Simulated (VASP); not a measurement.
# Al2O3 (R-3c) in VASP: single point with PBE

Aim: the single point of Al2O3 with PBE.

All numbers are computed with VASP 6.6.1; they aren't measurements. Logs are shortened: lines on timing, memory, paths and dates and some standing lists are left out, and cuts for length are marked.

### 1 The cell of the first run

Symmetry: R-3c, No. 167, trigonal system. The conventional cell has a = 4.729 Å, b = 4.729 Å, c = 12.890 Å, α = 90.00°, β = 90.00°, γ = 120.00°. Al (site symmetry 3) has 6 O at 1.84 to 1.96 Å within 2.4 Å. Within 2.4 Å of O (site symmetry 2) lie 4 Al at 1.84 to 1.96 Å.

### 2 Single point, PBE (strained cell)

Input file INCAR:

```
PREC = Accurate
ENCUT = 600
EDIFF = 1E-6
ISMEAR = 0
SIGMA = 0.02
LREAL = F
LASPH = T
NELM = 120
ALGO = Normal
ISIF = 2
LWAVE = F
LCHARG = F
GGA = PE
NBANDS = 35
GGA_COMPAT = F
```

Input file KPOINTS:

```
regular mesh
0
Gamma
  6 6 6
```

Input file POSCAR:

```
Al2O3
1.0
    2.3643538276      1.3650603188      4.2965513509
   -2.3643538276      1.3650603188      4.2965513509
    0.0000000000     -2.7301206376      4.2965513509
Al O
4 6
Direct
    0.3520015732      0.3520015732      0.3520015732
    0.1479984268      0.1479984268      0.1479984268
    0.6479984268      0.6479984268      0.6479984268
    0.8520015732      0.8520015732      0.8520015732
    0.5566472520      0.9433527480      0.2500000000
    0.2500000000      0.5566472520      0.9433527480
    0.9433527480      0.2500000000      0.5566472520
    0.4433527480      0.0566472520      0.7500000000
    0.7500000000      0.4433527480      0.0566472520
    0.0566472520      0.7500000000      0.4433527480
```

Potentials or basis: VASP PAW PBE potentials, release 64 (Al, O).

Run with:

```
> cat potpaw_PBE.64/Al/POTCAR potpaw_PBE.64/O/POTCAR > POTCAR
> mpirun -np 1 vasp_std > vasp.out
```

OUTCAR:

```text
PREC = Accurate
   ENCUT = 600
   EDIFF = 1E-6
   ISMEAR = 0
   LREAL = F
   LASPH = T
   NELM = 120
   ISIF = 2
   GGA = PE

 ion  position               nearest neighbor table
   1  0.352  0.352  0.352-   9 1.84   8 1.84  10 1.84   7 1.96   6 1.96   5 1.96   2 2.63   3 2.77
                             3 2.77   3 2.77   2 3.20   2 3.20   2 3.20
   2  0.148  0.148  0.148-  10 1.84   8 1.84   9 1.84   7 1.96   6 1.96   5 1.96   1 2.63   4 2.77
                             4 2.77   4 2.77   1 3.20   1 3.20   1 3.20
   3  0.648  0.648  0.648-   6 1.84   5 1.84   7 1.84   9 1.96  10 1.96   8 1.96   4 2.63   1 2.77
                             1 2.77   1 2.77   4 3.20   4 3.20   4 3.20
   4  0.852  0.852  0.852-   7 1.84   5 1.84   6 1.84   9 1.96  10 1.96   8 1.96   3 2.63   2 2.77
                             2 2.77   2 2.77   3 3.20   3 3.20   3 3.20
   5  0.557  0.943  0.250-   3 1.84   4 1.84   1 1.96   2 1.96
   6  0.250  0.557  0.943-   3 1.84   4 1.84   1 1.96   2 1.96
   7  0.943  0.250  0.557-   4 1.84   3 1.84   1 1.96   2 1.96
   8  0.443  0.057  0.750-   1 1.84   2 1.84   3 1.96   4 1.96
   9  0.750  0.443  0.057-   1 1.84   2 1.84   3 1.96   4 1.96
  10  0.057  0.750  0.443-   2 1.84   1 1.84   3 1.96   4 1.96

  LATTYP: Found a trigonal (rhomboedric) cell.
 ALAT       =     5.0905709117
 COS(alpha) =     0.5685584656

  Lattice vectors:

 A1 = (   2.3643538276,   1.3650603188,   4.2965513509)
 A2 = (  -2.3643538276,   1.3650603188,   4.2965513509)
 A3 = (   0.0000000000,  -2.7301206376,   4.2965513509)

Analysis of symmetry for initial positions (statically):
=====================================================================
 Subroutine PRICEL returns:
 Original cell was already a primitive cell.

 Routine SETGRP: Setting up the symmetry group for a
 trigonal (rhombohedral) supercell.

 Subroutine GETGRP returns: Found 12 space group operations
 (whereof  6 operations were pure point group operations)
 out of a pool of 12 trial point group operations.

The static configuration has the point symmetry S_6 .
 The point group associated with its full space group is D_3d.

Analysis of symmetry for dynamics (positions and initial velocities):
=====================================================================
 Subroutine PRICEL returns:
 Original cell was already a primitive cell.

 Routine SETGRP: Setting up the symmetry group for a
 trigonal (rhombohedral) supercell.

 Subroutine GETGRP returns: Found 12 space group operations
 (whereof  6 operations were pure point group operations)
 out of a pool of 12 trial point group operations.

The dynamic configuration has the point symmetry S_6 .
 The point group associated with its full space group is D_3d.

 Subroutine INISYM returns: Found 12 space group operations
 (whereof  6 operations are pure point group operations),
 and found     1 'primitive' translations

----------------------------------------------------------------------------------------

                                     Primitive cell

  volume of cell :      83.2023

  direct lattice vectors                    reciprocal lattice vectors
     2.364353828  1.365060319  4.296551351     0.211474270  0.122094727  0.077581601
    -2.364353828  1.365060319  4.296551351    -0.211474270  0.122094727  0.077581601
     0.000000000 -2.730120638  4.296551351     0.000000000 -0.244189454  0.077581601

  length of vectors
     5.090570912  5.090570912  5.090570912     0.256217474  0.256217474  0.256217474

  position of ions in fractional coordinates (direct lattice)
     0.352001573  0.352001573  0.352001573
     0.147998427  0.147998427  0.147998427
     0.647998427  0.647998427  0.647998427
     0.852001573  0.852001573  0.852001573
     0.556647252  0.943352748  0.250000000
     0.250000000  0.556647252  0.943352748
     0.943352748  0.250000000  0.556647252
     0.443352748  0.056647252  0.750000000
     0.750000000  0.443352748  0.056647252
     0.056647252  0.750000000  0.443352748

  ion indices of the primitive-cell ions
   primitive index   ion index
                 1           1
                 2           2
                 3           3
                 4           4
                 5           5
                 6           6
                 7           7
                 8           8
                 9           9
                10          10

----------------------------------------------------------------------------------------

 KPOINTS: regular mesh

Automatic generation of k-mesh.
 Grid dimensions read from file:
 generate k-points for:    6    6    6

 Generating k-lattice:

  Cartesian coordinates                     Fractional coordinates (reciprocal lattice)
     0.035245712  0.020349121  0.012930267     0.166666667 -0.000000000  0.000000000
    -0.035245712  0.020349121  0.012930267    -0.000000000  0.166666667  0.000000000
     0.000000000 -0.040698242  0.012930267     0.000000000  0.000000000  0.166666667

  Length of vectors
     0.042702912  0.042702912  0.042702912

  Shift w.r.t. Gamma in fractional coordinates (k-lattice)
     0.000000000  0.000000000  0.000000000

 Subroutine IBZKPT returns following result:
 ===========================================

 Found     32 irreducible k-points:

 Following reciprocal coordinates:
            Coordinates               Weight
  0.000000  0.000000  0.000000      1.000000
  0.166667 -0.000000 -0.000000      6.000000
  0.333333  0.000000 -0.000000      6.000000
  0.500000  0.000000 -0.000000      3.000000
  0.166667  0.166667 -0.000000      6.000000
  0.333333  0.166667 -0.000000     12.000000
[... 16 lines left out ...]
  0.500000  0.500000  0.166667      6.000000
 -0.333333  0.500000  0.166667     12.000000
 [... further k-points ...]
   k-points           NKPTS =     32   k-points in BZ     NKDIM =     32   number of bands    NBANDS=     35
   number of dos      NEDOS =    301   number of ions     NIONS =     10
   total plane-waves  NPLWV =  74088
   dimension x,y,z NGX =    42 NGY =   42 NGZ =   42
   dimension x,y,z NGXF=    84 NGYF=   84 NGZF=   84
   ions per type =               4   6
   NGX,Y,Z   is equivalent  to a cutoff of  13.72, 13.72, 13.72 a.u.
   NGXF,Y,Z  is equivalent  to a cutoff of  27.43, 27.43, 27.43 a.u.
 SYSTEM =  unknown system
   PREC   = accura    normal or accurate (medium, high low for compatibility)
   ISTART =      0    job   : 0-new  1-cont  2-samecut
   ICHARG =      2    charge: 1-file 2-atom 10-const
   ISPIN  =      1    spin polarized calculation?
   LNONCOLLINEAR =      F non collinear calculations
   LSORBIT =      F    spin-orbit coupling
   LASPH  =      T    aspherical Exc in radial PAW
   ENCUT  =  600.0 eV  44.10 Ry    6.64 a.u.  10.17 10.17 10.17*2*pi/ulx,y,z
   NELM   =    120;   NELMIN=  2; NELMDL= -5     # of ELM steps
   EDIFF  = 0.1E-05   stopping-criterion for ELM
   LREAL  =      F    real-space projection
   EDIFFG = 0.1E-04   stopping-criterion for IOM
   NSW    =      0    number of steps for IOM
   IBRION =     -1    ionic relax: 0-MD 1-quasi-New 2-CG
   NFREE  =      0    steps in history (QN), initial steepest desc. (CG)
   ISIF   =      2    stress and relaxation
   ISYM   =      2    0-nonsym 1-usesym 2-fastsym
   POTIM  = 0.5000    time-step for ionic-motion
   TEBEG  =    0.0;   TEEND  =   0.0 temperature during run
   PSTRESS=    0.0 pullay stress
   NELECT =      48.0000    total number of electrons
   NUPDOWN=      -1.0000    fix difference up-down
   EMIN   =  10.00;   EMAX   =-10.00  energy-range for DOS
   EFERMI =   0.00;   METHOD = LEGACY
   ISMEAR =     0;   SIGMA  =   0.02  broadening in eV -4-tet -1-fermi 0-gaus
   EFERMI_NEDOS =   21; number of points for ismear=-14 and -15
   IALGO  =     38    algorithm
   IMIX   =      4    mixing-type and parameters
     AMIX     =   0.40;   BMIX     =  1.00
     AMIX_MAG =   1.60;   BMIX_MAG =  1.00
  volume/ion in A,a.u.               =       8.32        56.15
  Fermi-wavevector in a.u.,A,eV,Ry     =   1.362835  2.575385 25.270375  1.857320
  Thomas-Fermi vector in A             =   2.489291
   LORBIT       =      0    0 simple, 1 ext, 2 COOP (PROOUT), +10 PAW based schemes
   GGA     = PE    functional components
   LHFCALC =     F    Hartree Fock is set to
   AEXX    =    0.0000 exact exchange contribution
   IVDW    =     0    specifies the selected vdW correction
   LEPSILON=     F    determine dielectric tensor
   LRPA    =     F    only Hartree local field effects (RPA)
 non-spin polarized calculation
 Gauss-broadening in eV      SIGMA  =   0.02
  energy-cutoff  :      600.00
  volume of cell :       83.20
 maximum number of plane-waves:      2799
 NGX is ok and might be reduce to    42

 number of electron      48.0000002 magnetization

 Free energy of the ion-electron system (eV)
  ---------------------------------------------------
  ext. energy  EPLUGINS =         0.00000000
  ---------------------------------------------------
  free energy    TOTEN  =       -74.65698687 eV

  energy without entropy =      -74.65698687  energy(sigma->0) =      -74.65698687

 E-fermi :   6.5236     XC(G=0): -11.7921

 val. band max:        6.3943068470   @ k =   0.0000   0.0000   0.0000
 cond. band min:      12.8791384976   @ k =   0.0000   0.0000   0.0000
 fundamental gap:      6.4848316505
 Fermi energy:         6.5235737807

 k-point     1 :       0.0000    0.0000    0.0000
  band No.  band energies     occupation
      1     -13.0272      2.00000
      2     -10.6026      2.00000
      3     -10.3188      2.00000
      4     -10.3188      2.00000
      5      -9.9939      2.00000
      6      -9.9939      2.00000
[... 27 lines left out ...]
     34      20.2551      0.00000
     35      21.2374      0.00000
[... 843 lines left out ...]
      5     -10.1849      2.00000
      6      -9.9690      2.00000
[... 27 lines left out ...]
     34      19.9738      0.00000
     35      20.1734      0.00000

 [... further k-points ...]

------------------------ aborting loop because EDIFF is reached ----------------------------------------

  FORCE on cell =-STRESS in cart. coord.  units (eV):
  Direction    XX          YY          ZZ          XY          YZ          ZX
  --------------------------------------------------------------------------------------
  -------------------------------------------------------------------------------------
  Total        6.6377948      6.6377948      6.4987641      0.0000000      0.0000000     -0.0000000
  in kB      127.8200062    127.8200061    125.1427761      0.0000000      0.0000000     -0.0000000
  external PRESSURE =     126.9275961 kB  Pullay stress =       0.0000000 kB

 VOLUME and BASIS-vectors are now :
 -----------------------------------------------------------------------------
  energy-cutoff  :      600.00
  volume of cell :       83.20
      direct lattice vectors                 reciprocal lattice vectors
     2.364353828  1.365060319  4.296551351     0.211474270  0.122094727  0.077581601
    -2.364353828  1.365060319  4.296551351    -0.211474270  0.122094727  0.077581601
     0.000000000 -2.730120638  4.296551351     0.000000000 -0.244189454  0.077581601

 POSITION                                       TOTAL-FORCE (eV/Angst)
 -----------------------------------------------------------------------------------
      0.00000      0.00000      4.53718        -0.000000      0.000000      0.009776
      0.00000      0.00000      1.90765        -0.000000     -0.000000     -0.009776
      0.00000      0.00000      8.35248        -0.000000     -0.000000     -0.009776
      0.00000      0.00000     10.98201        -0.000000      0.000000      0.009776
     -0.91431      1.36506      7.51896         0.001722     -0.000000      0.000000
     -0.72502     -1.47434      7.51896        -0.000861      0.001491     -0.000000
      1.63933      0.10928      7.51896        -0.000861     -0.001491     -0.000000
      0.91431     -1.36506      5.37069        -0.001722     -0.000000      0.000000
      0.72502      1.47434      5.37069         0.000861     -0.001491     -0.000000
     -1.63933     -0.10928      5.37069         0.000861      0.001491     -0.000000
 -----------------------------------------------------------------------------------
    total drift:                               -0.000000     -0.000000      0.000000

  FREE ENERGIE OF THE ION-ELECTRON SYSTEM (eV)
  ---------------------------------------------------
  free  energy   TOTEN  =       -74.6569868698 eV

  energy  without entropy=      -74.6569868698  energy(sigma->0) =      -74.65698687
```

Wall time 2.3 min (1 thread of Intel Xeon 8481C, shared host); peak memory 0.29 GiB.

What came out:

```yaml
Free_energy: -74.6570 eV
Pressure: 12.7 GPa
Largest_force: 0.010 eV/Å
Band_gap_on_the_k_mesh: 6.48 eV
```

Forces in eV/Å, atoms in the order of the input:
```
Al   0.000  0.000  0.010
Al   0.000  0.000 -0.010
Al   0.000  0.000 -0.010
Al   0.000  0.000  0.010
O    0.002  0.000  0.000
O   -0.001  0.001  0.000
O   -0.001 -0.001  0.000
O   -0.002  0.000  0.000
O    0.001 -0.001  0.000
O    0.001  0.001  0.000
```

Caveat: the cell differs from its parent crystal (strained cell); the cell stands under pressure. A k mesh can miss the band edges.
